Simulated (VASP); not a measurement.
# La3Ni6Sn5 (Immm) in VASP: single point with PBE

Aim: the single point of La3Ni6Sn5 with PBE.

Program: VASP 6.6.1. These are calculated values, not measurements. Logs are shortened: lines on timing, memory, paths and dates and some standing lists are left out, and cuts for length are marked.

## (1) The cell of the first run

Symmetry: Immm, No. 71, orthorhombic system. Conventional cell: a = 4.389 Å, b = 9.888 Å, c = 12.898 Å, α = 90.00°, β = 90.00°, γ = 90.00°. Within 3.6 Å of Sn (site symmetry m) lie 4 Ni at 2.62 to 2.77 Å and 3 Sn at 3.02 to 3.59 Å and 5 La at 3.21 to 3.45 Å. Within 3.5 Å of Sn (site symmetry mmm) lie 8 Ni at 2.66 to 2.91 Å and 4 La at 3.31 Å. Ni (site symmetry m2m) has 4 Sn at 2.66 to 2.91 Å and 4 Ni at 2.71 Å and 2 La at 3.12 Å within 3.5 Å. Within 3.5 Å of Ni (site symmetry m) lie 4 Sn at 2.62 to 2.77 Å and 3 Ni at 2.71 to 3.14 Å and 3 La at 3.20 to 3.21 Å. La (site symmetry mm2) has 8 Ni at 3.12 to 3.69 Å and 8 Sn at 3.21 to 3.45 Å and 1 La at 3.98 Å within 4.1 Å. Within 4.2 Å of La (site symmetry mmm) lie 8 Ni at 3.21 to 3.75 Å and 8 Sn at 3.44 Å and 2 La at 3.98 Å.

## (2) Single point, PBE

File INCAR:

```
ALGO = Normal ; EDIFF = 1E-6
ENCUT = 520 ; GGA = PE
ISIF = 2 ; ISMEAR = -1
KPAR = 2 ; LASPH = T
LCHARG = F ; LREAL = F
LWAVE = F ; NBANDS = 94
NELM = 80 ; PREC = Accurate
SIGMA = 0.1
```

File KPOINTS:

```
k-points
0
Gamma
  6 6 6
```

File POSCAR:

```
La3Ni6Sn5
1.0
   -2.1945730000      4.9441990000      6.4489770000
    4.3891460000      0.0000000000      0.0000000000
    2.1945730000      4.9441990000     -6.4489770000
Sn Ni La
5 6 3
Direct
    0.6781200000      0.3306900000      0.0167400000
    0.9832600000      0.3306900000      0.3218800000
    0.3218800000      0.6693100000      0.9832600000
    0.0167400000      0.6693100000      0.6781200000
    0.5000000000      0.0000000000      0.5000000000
    0.6930300000      0.5000000000      0.6930300000
    0.3069700000      0.5000000000      0.3069700000
    0.4049200000      0.1217000000      0.1615200000
    0.8384800000      0.1217000000      0.5950800000
    0.5950800000      0.8783000000      0.8384800000
    0.1615200000      0.8783000000      0.4049200000
    0.3082100000      0.3082100000      0.6917900000
    0.6917900000      0.6917900000      0.3082100000
    0.0000000000      0.0000000000      0.0000000000
```

Potentials or basis: VASP PAW PBE potentials, release 64 (Sn_d, Ni, La).

On the command line:

```console
cat potpaw_PBE.64/Sn_d/POTCAR potpaw_PBE.64/Ni/POTCAR potpaw_PBE.64/La/POTCAR > POTCAR
mpirun -np 2 vasp_std > vasp.out
```

OUTCAR:

```text
EDIFF = 1E-6
   ENCUT = 520
   GGA = PE
   ISIF = 2
   ISMEAR = -1
   LASPH = T
   LREAL = F
   NELM = 80
   PREC = Accurate

 ion  position               nearest neighbor table
   1  0.678  0.331  0.017-  10 2.62  10 2.62   6 2.66   8 2.77   2 3.02  13 3.21  13 3.21  14 3.44
                            14 3.44  12 3.45   3 3.59   3 3.59
   2  0.983  0.331  0.322-  11 2.62  11 2.62   7 2.66   9 2.77   1 3.02  13 3.21  13 3.21  14 3.44
                            14 3.44  12 3.45   4 3.59   4 3.59
   3  0.322  0.669  0.983-   8 2.62   8 2.62   7 2.66  10 2.77   4 3.02  12 3.21  12 3.21  14 3.44
                            14 3.44  13 3.45   1 3.59   1 3.59
   4  0.017  0.669  0.678-   9 2.62   9 2.62   6 2.66  11 2.77   3 3.02  12 3.21  12 3.21  14 3.44
                            14 3.44  13 3.45   2 3.59   2 3.59
   5  0.500  0.000  0.500-   8 2.66   9 2.66  10 2.66  11 2.66   6 2.91   7 2.91   6 2.91   7 2.91
                            12 3.31  13 3.31  13 3.31  12 3.31
   6  0.693  0.500  0.693-   1 2.66   4 2.66   9 2.71   9 2.71  10 2.71  10 2.71   5 2.91   5 2.91
                            12 3.12  13 3.12
   7  0.307  0.500  0.307-   2 2.66   3 2.66   8 2.71   8 2.71  11 2.71  11 2.71   5 2.91   5 2.91
                            12 3.12  13 3.12
   8  0.405  0.122  0.162-   3 2.62   3 2.62   5 2.66   7 2.71   7 2.71   1 2.77  13 3.20  13 3.20
                            14 3.21
   9  0.838  0.122  0.595-   4 2.62   4 2.62   5 2.66   6 2.71   6 2.71   2 2.77  13 3.20  13 3.20
                            14 3.21
  10  0.595  0.878  0.838-   1 2.62   1 2.62   5 2.66   6 2.71   6 2.71   3 2.77  12 3.20  12 3.20
                            14 3.21
  11  0.162  0.878  0.405-   2 2.62   2 2.62   5 2.66   7 2.71   7 2.71   4 2.77  12 3.20  12 3.20
                            14 3.21
  12  0.308  0.308  0.692-   6 3.12   7 3.12  10 3.20  11 3.20  10 3.20  11 3.20   3 3.21   4 3.21
                             3 3.21   4 3.21   5 3.31   5 3.31   2 3.45   1 3.45
  13  0.692  0.692  0.308-   6 3.12   7 3.12   8 3.20   9 3.20   8 3.20   9 3.20   1 3.21   2 3.21
                             1 3.21   2 3.21   5 3.31   5 3.31   3 3.45   4 3.45
  14  0.000  0.000  0.000-   8 3.21   9 3.21  10 3.21  11 3.21   1 3.44   2 3.44   3 3.44   4 3.44
                             3 3.44   4 3.44   1 3.44   2 3.44

  LATTYP: Found a body centered orthorhombic cell.
 ALAT       =     4.3891460000
 B/A-ratio  =     2.2529207276
 C/A-ratio  =     2.9386021791

  Lattice vectors:

 A1 = (  -2.1945730000,   4.9441990000,   6.4489770000)
 A2 = (   2.1945730000,  -4.9441990000,   6.4489770000)
 A3 = (   2.1945730000,   4.9441990000,  -6.4489770000)

Analysis of symmetry for initial positions (statically):
=====================================================================
 Subroutine PRICEL returns:
 Original cell was already a primitive cell.

 Routine SETGRP: Setting up the symmetry group for a
 body centered orthorhombic supercell.

 Subroutine GETGRP returns: Found  8 space group operations
 (whereof  8 operations were pure point group operations)
 out of a pool of  8 trial point group operations.

The static configuration has the point symmetry D_2h.

Analysis of symmetry for dynamics (positions and initial velocities):
=====================================================================
 Subroutine PRICEL returns:
 Original cell was already a primitive cell.

 Routine SETGRP: Setting up the symmetry group for a
 body centered orthorhombic supercell.

 Subroutine GETGRP returns: Found  8 space group operations
 (whereof  8 operations were pure point group operations)
 out of a pool of  8 trial point group operations.

The dynamic configuration has the point symmetry D_2h.

 Subroutine INISYM returns: Found  8 space group operations
 (whereof  8 operations are pure point group operations),
 and found     1 'primitive' translations

----------------------------------------------------------------------------------------

                                     Primitive cell

  volume of cell :     279.8961

  direct lattice vectors                    reciprocal lattice vectors
    -2.194573000  4.944199000  6.448977000     0.000000000  0.101128616  0.077531677
     4.389146000  0.000000000  0.000000000     0.227834754  0.000000000  0.077531677
     2.194573000  4.944199000 -6.448977000     0.000000000  0.101128616 -0.077531677

  length of vectors
     8.417277395  4.389146000  8.417277395     0.127429030  0.240665403  0.127429030
[... 51 lines left out ...]

  Shift w.r.t. Gamma in fractional coordinates (k-lattice)
     0.000000000  0.000000000  0.000000000

 Subroutine IBZKPT returns following result:
 ===========================================

 Found     46 irreducible k-points:

 Following reciprocal coordinates:
            Coordinates               Weight
  0.000000  0.000000  0.000000      1.000000
  0.166667  0.000000 -0.000000      4.000000
  0.333333  0.000000  0.000000      4.000000
  0.500000  0.000000 -0.000000      2.000000
  0.000000  0.166667 -0.000000      4.000000
  0.166667  0.166667  0.000000      8.000000
[... 16 lines left out ...]
  0.500000  0.000000  0.166667      4.000000
 -0.333333  0.000000  0.166667      4.000000
 [... further k-points ...]
   k-points           NKPTS =     46   k-points in BZ     NKDIM =     46   number of bands    NBANDS=     94
   number of dos      NEDOS =    301   number of ions     NIONS =     14
   total plane-waves  NPLWV = 147456
   dimension x,y,z NGX =    64 NGY =   36 NGZ =   64
   dimension x,y,z NGXF=   128 NGYF=   72 NGZF=  128
   ions per type =               5   6   3
   NGX,Y,Z   is equivalent  to a cutoff of  12.64, 13.64, 12.64 a.u.
   NGXF,Y,Z  is equivalent  to a cutoff of  25.28, 27.27, 25.28 a.u.
 SYSTEM =  unknown system
   PREC   = accura    normal or accurate (medium, high low for compatibility)
   ISTART =      0    job   : 0-new  1-cont  2-samecut
   ICHARG =      2    charge: 1-file 2-atom 10-const
   ISPIN  =      1    spin polarized calculation?
   LNONCOLLINEAR =      F non collinear calculations
   LSORBIT =      F    spin-orbit coupling
   LASPH  =      T    aspherical Exc in radial PAW
   ENCUT  =  520.0 eV  38.22 Ry    6.18 a.u.  15.65  8.16 15.65*2*pi/ulx,y,z
   NELM   =     80;   NELMIN=  2; NELMDL= -5     # of ELM steps
   EDIFF  = 0.1E-05   stopping-criterion for ELM
   LREAL  =      F    real-space projection
   EDIFFG = 0.1E-04   stopping-criterion for IOM
   NSW    =      0    number of steps for IOM
   IBRION =     -1    ionic relax: 0-MD 1-quasi-New 2-CG
   NFREE  =      0    steps in history (QN), initial steepest desc. (CG)
   ISIF   =      2    stress and relaxation
   ISYM   =      2    0-nonsym 1-usesym 2-fastsym
   POTIM  = 0.5000    time-step for ionic-motion
   TEBEG  =    0.0;   TEEND  =   0.0 temperature during run
   PSTRESS=    0.0 pullay stress
   NELECT =     163.0000    total number of electrons
   NUPDOWN=      -1.0000    fix difference up-down
   EMIN   =  10.00;   EMAX   =-10.00  energy-range for DOS
   EFERMI =   0.00;   METHOD = LEGACY
   ISMEAR =    -1;   SIGMA  =   0.10  broadening in eV -4-tet -1-fermi 0-gaus
   EFERMI_NEDOS =   21; number of points for ismear=-14 and -15
   IALGO  =     38    algorithm
   IMIX   =      4    mixing-type and parameters
     AMIX     =   0.40;   BMIX     =  1.00
     AMIX_MAG =   1.60;   BMIX_MAG =  1.00
  volume/ion in A,a.u.               =      19.99       134.92
  Fermi-wavevector in a.u.,A,eV,Ry     =   1.367115  2.583473 25.429342  1.869004
  Thomas-Fermi vector in A             =   2.493196
   LORBIT       =      0    0 simple, 1 ext, 2 COOP (PROOUT), +10 PAW based schemes
   GGA     = PE    functional components
   LHFCALC =     F    Hartree Fock is set to
   AEXX    =    0.0000 exact exchange contribution
   IVDW    =     0    specifies the selected vdW correction
   LEPSILON=     F    determine dielectric tensor
   LRPA    =     F    only Hartree local field effects (RPA)
 non-spin polarized calculation
  energy-cutoff  :      520.00
  volume of cell :      279.90
 maximum number of plane-waves:      7566
 NGX is ok and might be reduce to    64

 number of electron     162.9999988 magnetization

 Free energy of the ion-electron system (eV)
  ---------------------------------------------------
  ext. energy  EPLUGINS =         0.00000000
  ---------------------------------------------------
  free energy    TOTEN  =       -73.73786211 eV

  energy without entropy =      -73.33740441  energy(sigma->0) =      -73.53763326

 E-fermi :   9.2488     XC(G=0): -11.2581

 val. band max:        9.2377963580   @ k =   0.5000  -0.3333   0.1667
 cond. band min:       9.2496803997   @ k =   0.3333   0.0000   0.1667
 fundamental gap:      0.0118840418
 Fermi energy:         9.2487545185

 k-point     1 :       0.0000    0.0000    0.0000
  band No.  band energies     occupation
      1     -23.4093      2.00000
      2     -22.9606      2.00000
      3     -22.9582      2.00000
      4     -11.9186      2.00000
      5     -11.9023      2.00000
      6     -11.8539      2.00000
[... 2293 lines left out ...]
     92      11.2609      0.00000
     93      11.3090      0.00000

 [... further k-points ...]

 [bands above 93 left out]

------------------------ aborting loop because EDIFF is reached ----------------------------------------

  FORCE on cell =-STRESS in cart. coord.  units (eV):
  Direction    XX          YY          ZZ          XY          YZ          ZX
  --------------------------------------------------------------------------------------
  -------------------------------------------------------------------------------------
  Total        2.7532404     -2.4076523      0.4539884     -0.0000000      0.0000000      0.0000000
  in kB       15.7600620    -13.7818512      2.5987143     -0.0000000      0.0000000      0.0000000
  external PRESSURE =       1.5256417 kB  Pullay stress =       0.0000000 kB

 VOLUME and BASIS-vectors are now :
 -----------------------------------------------------------------------------
  energy-cutoff  :      520.00
  volume of cell :      279.90
      direct lattice vectors                 reciprocal lattice vectors
    -2.194573000  4.944199000  6.448977000     0.000000000  0.101128616  0.077531677
     4.389146000  0.000000000  0.000000000     0.227834754  0.000000000  0.077531677
     2.194573000  4.944199000 -6.448977000     0.000000000  0.101128616 -0.077531677

 POSITION                                       TOTAL-FORCE (eV/Angst)
 -----------------------------------------------------------------------------------
     -0.00000      3.43553      4.26522        -0.000000     -0.903180      0.275048
     -0.00000      6.45287      4.26522        -0.000000      0.903180      0.275048
      4.38915      6.45287     -4.26522         0.000000      0.903180     -0.275048
      4.38915      3.43553     -4.26522        -0.000000     -0.903180     -0.275048
      0.00000      4.94420      0.00000        -0.000000     -0.000000      0.000000
      2.19457      6.85296      0.00000        -0.000000      0.079272      0.000000
      2.19457      3.03544      0.00000        -0.000000     -0.079272      0.000000
      0.00000      2.80059      1.56968         0.000000     -0.117907     -0.229210
      0.00000      7.08781      1.56968         0.000000      0.117907     -0.229210
      4.38915      7.08781     -1.56968        -0.000000      0.117907      0.229210
      4.38915      2.80059     -1.56968        -0.000000     -0.117907      0.229210
      2.19457      4.94420     -2.47370         0.000000     -0.000000      0.795842
      2.19457      4.94420      2.47370        -0.000000     -0.000000     -0.795842
      0.00000      0.00000      0.00000        -0.000000     -0.000000      0.000000
 -----------------------------------------------------------------------------------
    total drift:                               -0.000000     -0.000000      0.000000

  FREE ENERGIE OF THE ION-ELECTRON SYSTEM (eV)
  ---------------------------------------------------
  free  energy   TOTEN  =       -73.7378621148 eV

  energy  without entropy=      -73.3374044090  energy(sigma->0) =      -73.53763326
```

Run time: 42 min. Hardware: 2 MPI ranks of Intel Xeon Platinum 8488C (Sapphire Rapids), shared host; peak memory 1.1 GiB.

What came out:

- Free energy: -73.7379 eV
- Pressure: 0.2 GPa
- Largest force: 0.944 eV/Å
- Band gap on the k mesh: zero (an odd number of electrons rules out a gap without spin polarisation)

Forces in eV/Å, atoms in the order of the input:
```
Sn   0.000 -0.903  0.275
Sn   0.000  0.903  0.275
Sn   0.000  0.903 -0.275
Sn   0.000 -0.903 -0.275
Sn   0.000  0.000  0.000
Ni   0.000  0.079  0.000
Ni   0.000 -0.079  0.000
Ni   0.000 -0.118 -0.229
Ni   0.000  0.118 -0.229
Ni   0.000  0.118  0.229
Ni   0.000 -0.118  0.229
La   0.000  0.000  0.796
La   0.000  0.000 -0.796
La   0.000  0.000  0.000
```

Caveat: spin-orbit coupling is left out, which moves the levels of the heavy elements.
